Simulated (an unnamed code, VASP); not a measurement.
## La in VASP and in the unnamed code

Contents of INCAR:

```
PREC = Accurate
ENCUT = 520
EDIFF = 1E-8
ISMEAR = -1
SIGMA = 0.15
LREAL = False
LASPH = True
NELM = 100
ALGO = Normal
ISIF = 2
LWAVE = False
LCHARG = False
GGA = PS
LEFG = True
NBANDS = 18
```

KPOINTS

```
regular mesh
0
Gamma
  15 15 8
```

Contents of POSCAR:

```
La
1.0
    3.6656840247      0.0000000000      0.0000000000
   -1.8328420123      3.1745754876      0.0000000000
    0.0000000000      0.0000000000      5.9794030235
La
2
Direct
    0.3333333333      0.6666666667      0.2500000000
    0.6666666667      0.3333333333      0.7500000000
```

Input for the unnamed code:

```yaml
crystal:
  lattice:
    - [3.6656840247, 0.0, 0.0]
    - [-1.8328420123, 3.1745754876, 0.0]
    - [0.0, 0.0, 5.9794030235]
  atoms:
    - { symbol: La, position: [0.3333333333, 0.6666666667, 0.25] }
    - { symbol: La, position: [0.6666666667, 0.3333333333, 0.75] }
basis:
  ecutwfc: 420
kpoints:
  mp_grid: { grid: [15, 15, 8] }
hamiltonian:
  xc: pbesol
scf:
  occupations: { method: fermi_dirac, width: 0.15 }
output:
  forces: true
  stress: true
  eigenvalues: true
  efg: {}
checkpoint:
  read: start.run
  write: ck
  compress: false
  write_wavefunctions: false
  write_every: 100000
```

Alike in both runs: task electric field gradients; functional PBEsol; k mesh 15 × 15 × 8; occupations fermi-dirac, width 0.15 eV; no spin polarisation.

|  | VASP | unnamed code |
| --- | --- | --- |
| version | VASP 6.6.1 | unnamed code |
| potentials or method | VASP PAW PBE potentials, release 64 (La) | scalar-relativistic, plane waves, PAW |
| plane-wave cutoff (eV) | 520 | 420 |
| valence electrons in the cell | 22 | 22 |

|  | VASP | unnamed code | unnamed code less VASP |
| --- | --- | --- | --- |
| gap on the k mesh at the Fermi level (eV) | none | none | - |
| pressure (GPa) | 0.1 | 0.0 | -0.05 |
| size of Vzz on the site where it differs most (V/Å²) | 7.6 | 7.1 | -0.54 |

VASP's potentials were made for PBE, not for PBEsol. A gap of «none» marks a metal or a gap that the smearing closes.

Neither program's run includes spin-orbit coupling.

Cost of the runs:

|  | VASP | unnamed code |
| --- | --- | --- |
| wall time | not given | 7.8 s |
| run on | 1 core | 1 thread |
| processor | Intel Xeon 6975P-C (Granite Rapids) | not recorded |
| launch command | `mpirun -np 1 vasp_std > vasp.out` | `dft run input.yaml --threads 1 --pin off --max-ram 2560MiB --backend cpu --events-out ev --progress --plain --runs-dir out` |

Each run was timed once on a host shared with other jobs, which can slow it. A run may also have computed things that aren't shown. The unnamed code was a development build.
